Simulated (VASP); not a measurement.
## CuNiAu: single point with PBE

The system is CuNiAu.

```
Cu Ni Au
1.0
     2.74582    0.00000    0.00000
    -1.37291    2.37795    0.00000
     0.00000    0.00000    6.34098
Cu Ni Au
1 1 1
Direct
  0.00000 0.00000 0.35092
  0.66667 0.33333 0.65122
  0.33333 0.66667 0.99786
```

```
Program             : VASP 6.6.1
Task                : single point
Functional          : PBE
Potentials or basis : VASP PAW PBE potentials, release 64 (Cu, Ni, Au)
Cutoff              : 600 eV
k mesh              : 6 × 6 × 2
Occupations         : fermi-dirac, width 0.0861733 eV
Spin                : no spin polarisation
```

```
Pressure               : 0.7 GPa
Largest force          : 0.045 eV/Å
Band gap on the k mesh : zero (band 16 reaches 11.62 eV, above the bottom of band 17 at 7.95 eV)
```

Forces on the atoms (eV/Å):
```
Cu   0.000  0.000  0.021
Ni   0.000  0.000  0.024
Au   0.000  0.000 -0.045
```

Stress tensor (GPa, compression positive):
```
0.04 0.00 0.00
0.00 0.04 0.00
0.00 0.00 2.16
```

Levels at points of the mesh, in eV from the Fermi level:
| k point | band 12 | band 13 | band 14 | band 15 | band 16 | band 17 | band 18 | band 19 | band 20 | band 21 |
| --- | --- | --- | --- | --- | --- | --- | --- | --- | --- | --- |
| (0.00, 0.00, 0.00) | -2.10 | -2.10 | -1.40 | -1.10 | -1.10 | -0.50 | -0.50 | 9.39 | 10.05 | 15.30 |
| (0.50, 0.00, 0.00) | -1.65 | -0.84 | -0.47 | -0.12 | 0.57 | 1.19 | 1.62 | 4.66 | 5.19 | 7.43 |
| (0.00, 0.00, 0.50) | -2.23 | -1.80 | -1.08 | -1.08 | -0.43 | -0.43 | -0.12 | 4.83 | 15.25 | 15.41 |
| (0.50, 0.00, 0.50) | -1.37 | -0.93 | -0.89 | -0.66 | -0.13 | 1.11 | 1.82 | 3.73 | 8.04 | 9.41 |

It took 44 s on 1 thread of Intel Xeon 8259CL, with other jobs on the host, peak memory 0.19 GiB.

Caveat: the k points lie up to 0.50 Å⁻¹ apart; spin-orbit coupling is left out, which moves the levels of the heavy elements. Spin polarisation is off, so any magnetic state and its effect on volume and gap are missing.
